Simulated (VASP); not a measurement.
# TaTiN (P4_2/mmc) in VASP: single point with PBE

Aim: the single point of TaTiN with PBE.

Everything below comes from runs of VASP 6.6.1. Logs are shortened: lines on timing, memory, paths and dates and some standing lists are left out, and cuts for length are marked.

## 1. The cell of the first run

The structure is tetragonal, space group P4_2/mmc (No. 131). The conventional cell has a = 3.902 Å, b = 3.902 Å, c = 5.697 Å, α = 90.00°, β = 90.00°, γ = 90.00°. Within 3.2 Å of Ti (site symmetry -4m2) lie 4 N at 2.42 Å and 2 Ti at 2.85 Å and 8 Ta at 3.10 Å. Within 2.6 Å of Ta (site symmetry mmm) lie 2 N at 1.95 Å. Within 2.6 Å of N (site symmetry mmm) lie 2 Ta at 1.95 Å and 4 Ti at 2.42 Å.

The cell was generated, and may not be a known phase.

## 2. Single point, PBE, collinear spin

Contents of INCAR:

```
SYSTEM = TaTiN
PREC = Accurate ; ENCUT = 700
EDIFF = 1E-6 ; ISMEAR = 0
SIGMA = 0.1 ; LREAL = .FALSE.
LASPH = .TRUE. ; NELM = 200
ALGO = Normal ; ISIF = 2
LWAVE = .FALSE. ; LCHARG = .FALSE.
ISPIN = 2 ; MAGMOM = -1 1 0 0 0 0
LORBIT = 11 ; LMAXMIX = 4
GGA = PE ; NBANDS = 43
GGA_COMPAT = .FALSE.
```

Contents of KPOINTS:

```
Automatic mesh
0
G
  6 6 4
  0 0 0
```

Contents of POSCAR:

```
TaTiN
1.0
    3.9016681150      0.0000000000      0.0000000000
    0.0000000000      3.9016681150      0.0000000000
    0.0000000000      0.0000000000      5.6970953200
Ti Ta N
2 2 2
Direct
    0.0000000000      0.0000000000      0.7500000000
    0.0000000000      0.0000000000      0.2500000000
    0.5000000000      0.5000000000      0.0000001908
    0.5000000000      0.5000000000      0.4999998092
    0.5000000000      0.0000000000      0.4999998319
    0.0000000000      0.5000000000      0.0000001681
```

Potentials or basis: VASP PAW PBE potentials, release 64 (Ti_sv, Ta_sv_GW, N).

On the command line:

```
$ cat potpaw_PBE.64/Ti_sv/POTCAR potpaw_PBE.64/Ta_sv_GW/POTCAR potpaw_PBE.64/N/POTCAR > POTCAR
$ mpirun -np 1 vasp_std > vasp.out
```

OUTCAR:

```text
SYSTEM = TaTiN
   PREC = Accurate
   ENCUT = 700
   EDIFF = 1E-6
   ISMEAR = 0
   LREAL = .FALSE.
   LASPH = .TRUE.
   NELM = 200
   ISIF = 2
   ISPIN = 2
   LORBIT = 11
   GGA = PE

 ion  position               nearest neighbor table
   1  0.000  0.000  0.750-   2 2.85   2 2.85   4 3.10   3 3.10   3 3.10   4 3.10   3 3.10   4 3.10
                             3 3.10   4 3.10
   2  0.000  0.000  0.250-   1 2.85   1 2.85   4 3.10   3 3.10   3 3.10   4 3.10   3 3.10   4 3.10
                             3 3.10   4 3.10
   3  0.500  0.500  0.000-   6 1.95   6 1.95   4 2.85   4 2.85   2 3.10   2 3.10   2 3.10   2 3.10
                             1 3.10   1 3.10   1 3.10   1 3.10
   4  0.500  0.500  0.500-   5 1.95   5 1.95   3 2.85   3 2.85   2 3.10   2 3.10   2 3.10   2 3.10
                             1 3.10   1 3.10   1 3.10   1 3.10
   5  0.500  0.000  0.500-   4 1.95   4 1.95
   6  0.000  0.500  0.000-   3 1.95   3 1.95

  LATTYP: Found a simple tetragonal cell.
 ALAT       =     3.9016681150
 C/A-ratio  =     1.4601691256

  Lattice vectors:

 A1 = (   3.9016681150,   0.0000000000,   0.0000000000)
 A2 = (   0.0000000000,   3.9016681150,   0.0000000000)
 A3 = (   0.0000000000,   0.0000000000,   5.6970953200)

Analysis of symmetry for initial positions (statically):
=====================================================================
 Subroutine PRICEL returns:
 Original cell was already a primitive cell.

 Routine SETGRP: Setting up the symmetry group for a
 simple tetragonal supercell.

 Subroutine GETGRP returns: Found 16 space group operations
 (whereof  8 operations were pure point group operations)
 out of a pool of 16 trial point group operations.

The static configuration has the point symmetry D_2h.
 The point group associated with its full space group is D_4h.

Analysis of symmetry for dynamics (positions and initial velocities):
=====================================================================
 Subroutine PRICEL returns:
 Original cell was already a primitive cell.

 Routine SETGRP: Setting up the symmetry group for a
 simple tetragonal supercell.

 Subroutine GETGRP returns: Found 16 space group operations
 (whereof  8 operations were pure point group operations)
 out of a pool of 16 trial point group operations.

The dynamic configuration has the point symmetry D_2h.
 The point group associated with its full space group is D_4h.

Analysis of structural, dynamic, and magnetic symmetry:
=====================================================================
 Subroutine PRICEL returns:
 Original cell was already a primitive cell.

 Routine SETGRP: Setting up the symmetry group for a
 simple tetragonal supercell.

 Subroutine GETGRP returns: Found 16 space group operations
 (whereof  8 operations were pure point group operations)
 out of a pool of 16 trial point group operations.

The overall configuration has the point symmetry D_2h.
 The point group associated with its full space group is D_4h.

 Subroutine INISYM returns: Found 16 space group operations
 (whereof  8 operations are pure point group operations),
 and found     1 'primitive' translations

----------------------------------------------------------------------------------------

                                     Primitive cell

  volume of cell :      86.7270

  direct lattice vectors                    reciprocal lattice vectors
     3.901668115  0.000000000  0.000000000     0.256300631  0.000000000  0.000000000
     0.000000000  3.901668115  0.000000000     0.000000000  0.256300631  0.000000000
     0.000000000  0.000000000  5.697095320     0.000000000  0.000000000  0.175528044

  length of vectors
     3.901668115  3.901668115  5.697095320     0.256300631  0.256300631  0.175528044

  position of ions in fractional coordinates (direct lattice)
     0.000000000  0.000000000  0.750000000
     0.000000000  0.000000000  0.250000000
     0.500000000  0.500000000  0.000000191
     0.500000000  0.500000000  0.499999809
     0.500000000  0.000000000  0.499999832
     0.000000000  0.500000000  0.000000168
[... 63 lines left out ...]
   k-points           NKPTS =     30   k-points in BZ     NKDIM =     30   number of bands    NBANDS=     43
   number of dos      NEDOS =    301   number of ions     NIONS =      6
   total plane-waves  NPLWV =  64800
   dimension x,y,z NGX =    36 NGY =   36 NGZ =   50
   dimension x,y,z NGXF=    72 NGYF=   72 NGZF=  100
   ions per type =               2   2   2
   NGX,Y,Z   is equivalent  to a cutoff of  15.34, 15.34, 14.59 a.u.
   NGXF,Y,Z  is equivalent  to a cutoff of  30.68, 30.68, 29.18 a.u.
 SYSTEM =  TaTiN
   PREC   = accura    normal or accurate (medium, high low for compatibility)
   ISTART =      0    job   : 0-new  1-cont  2-samecut
   ICHARG =      2    charge: 1-file 2-atom 10-const
   ISPIN  =      2    spin polarized calculation?
   LNONCOLLINEAR =      F non collinear calculations
   LSORBIT =      F    spin-orbit coupling
   LASPH  =      T    aspherical Exc in radial PAW
   ENCUT  =  700.0 eV  51.45 Ry    7.17 a.u.   8.42  8.42 12.29*2*pi/ulx,y,z
   NELM   =    200;   NELMIN=  2; NELMDL= -5     # of ELM steps
   EDIFF  = 0.1E-05   stopping-criterion for ELM
   LREAL  =      F    real-space projection
   EDIFFG = 0.1E-04   stopping-criterion for IOM
   NSW    =      0    number of steps for IOM
   IBRION =     -1    ionic relax: 0-MD 1-quasi-New 2-CG
   NFREE  =      0    steps in history (QN), initial steepest desc. (CG)
   ISIF   =      2    stress and relaxation
   ISYM   =      2    0-nonsym 1-usesym 2-fastsym
   POTIM  = 0.5000    time-step for ionic-motion
   TEBEG  =    0.0;   TEEND  =   0.0 temperature during run
   PSTRESS=    0.0 pullay stress
   NELECT =      60.0000    total number of electrons
   NUPDOWN=      -1.0000    fix difference up-down
   EMIN   =  10.00;   EMAX   =-10.00  energy-range for DOS
   EFERMI =   0.00;   METHOD = LEGACY
   ISMEAR =     0;   SIGMA  =   0.10  broadening in eV -4-tet -1-fermi 0-gaus
   EFERMI_NEDOS =   21; number of points for ismear=-14 and -15
   IALGO  =     38    algorithm
   IMIX   =      4    mixing-type and parameters
     AMIX     =   0.40;   BMIX     =  1.00
     AMIX_MAG =   1.60;   BMIX_MAG =  1.00
  volume/ion in A,a.u.               =      14.45        97.54
  Fermi-wavevector in a.u.,A,eV,Ry     =   1.447907  2.736147 28.523708  2.096433
  Thomas-Fermi vector in A             =   2.565808
   LORBIT       =     11    0 simple, 1 ext, 2 COOP (PROOUT), +10 PAW based schemes
   GGA     = PE    functional components
   LHFCALC =     F    Hartree Fock is set to
   AEXX    =    0.0000 exact exchange contribution
   IVDW    =     0    specifies the selected vdW correction
   LEPSILON=     F    determine dielectric tensor
   LRPA    =     F    only Hartree local field effects (RPA)
 spin polarized calculation
 Gauss-broadening in eV      SIGMA  =   0.10
  energy-cutoff  :      700.00
  volume of cell :       86.73
 maximum number of plane-waves:      3670
 NGX is ok and might be reduce to    36
   NGX = 17   NGY = 17   NGZ = 25

 number of electron      60.0000006 magnetization       0.0000000

 number of electron      60.0000006 magnetization      -0.0000000

 Free energy of the ion-electron system (eV)
  ---------------------------------------------------
  ext. energy  EPLUGINS =         0.00000000
  ---------------------------------------------------
  free energy    TOTEN  =       -63.34791054 eV

  energy without entropy =      -63.33444731  energy(sigma->0) =      -63.34117892

 E-fermi :   9.2384     XC(G=0): -12.0936

 val. band max:        9.1795356350   @ k =   0.5000   0.0000   0.5000
 cond. band min:       9.2421280612   @ k =   0.0000   0.0000   0.5000
 fundamental gap:      0.0625924261
 Fermi energy:         9.2384235531

 spin component 1

 k-point     1 :       0.0000    0.0000    0.0000
  band No.  band energies     occupation
      1     -58.6542      1.00000
      2     -58.6014      1.00000
      3     -48.1007      1.00000
      4     -48.0491      1.00000
      5     -25.5231      1.00000
      6     -25.3752      1.00000
[... 1069 lines left out ...]
     41      12.2945      0.00000
     42      12.4825      0.00000

 [... further k-points ...]

 spin component 2

 k-point     1 :       0.0000    0.0000    0.0000
  band No.  band energies     occupation
      1     -58.6542      1.00000
      2     -58.6014      1.00000
      3     -48.1007      1.00000
      4     -48.0491      1.00000
      5     -25.5231      1.00000
      6     -25.3752      1.00000
[... 1069 lines left out ...]
     41      12.2945      0.00000
     42      12.4825      0.00000

 [... further k-points ...]

 [bands above 42 left out]

------------------------ aborting loop because EDIFF is reached ----------------------------------------

  FORCE on cell =-STRESS in cart. coord.  units (eV):
  Direction    XX          YY          ZZ          XY          YZ          ZX
  --------------------------------------------------------------------------------------
  -------------------------------------------------------------------------------------
  Total        0.0543574      0.0543574      0.0254372      0.0000000      0.0000000      0.0000000
  in kB        1.0041873      1.0041873      0.4699220      0.0000000      0.0000000      0.0000000
  external PRESSURE =       0.8260989 kB  Pullay stress =       0.0000000 kB

 VOLUME and BASIS-vectors are now :
 -----------------------------------------------------------------------------
  energy-cutoff  :      700.00
  volume of cell :       86.73
      direct lattice vectors                 reciprocal lattice vectors
     3.901668115  0.000000000  0.000000000     0.256300631  0.000000000  0.000000000
     0.000000000  3.901668115  0.000000000     0.000000000  0.256300631  0.000000000
     0.000000000  0.000000000  5.697095320     0.000000000  0.000000000  0.175528044

 POSITION                                       TOTAL-FORCE (eV/Angst)
 -----------------------------------------------------------------------------------
      0.00000      0.00000      4.27282         0.000000     -0.000000     -0.000000
      0.00000      0.00000      1.42427        -0.000000      0.000000      0.000000
      1.95083      1.95083      0.00000        -0.000000      0.000000      0.000000
      1.95083      1.95083      2.84855        -0.000000      0.000000      0.000000
      1.95083      0.00000      2.84855        -0.000000      0.000000      0.000000
      0.00000      1.95083      0.00000        -0.000000      0.000000      0.000000
 -----------------------------------------------------------------------------------
    total drift:                                0.000000      0.000000      0.000000

  FREE ENERGIE OF THE ION-ELECTRON SYSTEM (eV)
  ---------------------------------------------------
  free  energy   TOTEN  =       -63.3479105388 eV

  energy  without entropy=      -63.3344473057  energy(sigma->0) =      -63.34117892

 total charge

# of ion       s       p       d       f       tot
--------------------------------------------------
    1        2.141   6.096   1.916   0.000  10.153
    2        2.141   6.096   1.916   0.000  10.153
    3        3.358   6.051   2.389   0.090  11.887
    4        3.358   6.051   2.389   0.090  11.887
    5        1.274   2.432   0.000   0.000   3.706
    6        1.274   2.432   0.000   0.000   3.706
--------------------------------------------------
tot         13.545  29.159   8.609   0.179  51.493

 magnetization (x)

# of ion       s       p       d       f       tot
--------------------------------------------------
    1       -0.000  -0.000  -0.000   0.000  -0.000
    2        0.000   0.000   0.000   0.000   0.000
    3        0.000   0.000   0.000   0.000   0.000
    4        0.000   0.000   0.000   0.000   0.000
    5        0.000   0.000   0.000   0.000   0.000
    6        0.000   0.000   0.000   0.000   0.000
--------------------------------------------------
tot          0.000   0.000   0.000   0.000   0.000
```

It took 4.8 min on 1 thread of Intel Xeon 6975P-C (Granite Rapids), shared host; peak memory 0.46 GiB.

Results:

```yaml
Free_energy: -63.3479 eV
Pressure: 0.1 GPa
Band_gap_on_the_k_mesh: zero (filled and empty bands overlap)
Net_moment: 0.00 μB per cell
Valence_electrons_inside_the_program's_atomic_spheres: Ti 10.15; Ta 11.89; N 3.71
```

Levels at points of the mesh, in eV from the Fermi level:
Spin up:
| k point | band 28 | band 29 | band 30 | band 31 | band 32 | band 33 |
| --- | --- | --- | --- | --- | --- | --- |
| (0.00, 0.00, 0.00) | -1.46 | -1.21 | -1.21 | -0.06 | 0.88 | 1.25 |
| (0.50, 0.00, 0.00) | -1.29 | -0.89 | -0.19 | 0.26 | 0.76 | 1.20 |
| (0.50, 0.50, 0.00) | -0.43 | -0.24 | -0.11 | -0.11 | 0.66 | 0.91 |
| (0.00, 0.00, 0.50) | -0.98 | -0.75 | -0.75 | 0.00 | 0.00 | 0.24 |
| (0.50, 0.00, 0.50) | -1.33 | -1.22 | -0.06 | 0.27 | 0.42 | 0.44 |
| (0.50, 0.50, 0.50) | -1.06 | -0.77 | -0.77 | 0.79 | 0.79 | 1.01 |
Spin down:
```tsv
k point	band 27	band 28	band 29	band 30	band 31	band 32	band 33	band 34
(0.00, 0.00, 0.00)	-2.49	-1.46	-1.21	-1.21	-0.06	0.88	1.25	1.34
(0.50, 0.00, 0.00)	-2.20	-1.29	-0.89	-0.19	0.26	0.76	1.20	1.51
(0.50, 0.50, 0.00)	-1.37	-0.43	-0.24	-0.11	-0.11	0.66	0.91	1.44
(0.00, 0.00, 0.50)	-0.98	-0.98	-0.75	-0.75	0.00	0.00	0.24	0.24
(0.50, 0.00, 0.50)	-1.39	-1.33	-1.22	-0.06	0.27	0.42	0.44	0.70
(0.50, 0.50, 0.50)	-1.06	-1.06	-0.77	-0.77	0.79	0.79	1.01	1.01
```

Caveat: spin-orbit coupling is left out, which moves the levels of the heavy elements.

The gap in the log of VASP goes by the Fermi energy; the results here count the filled bands.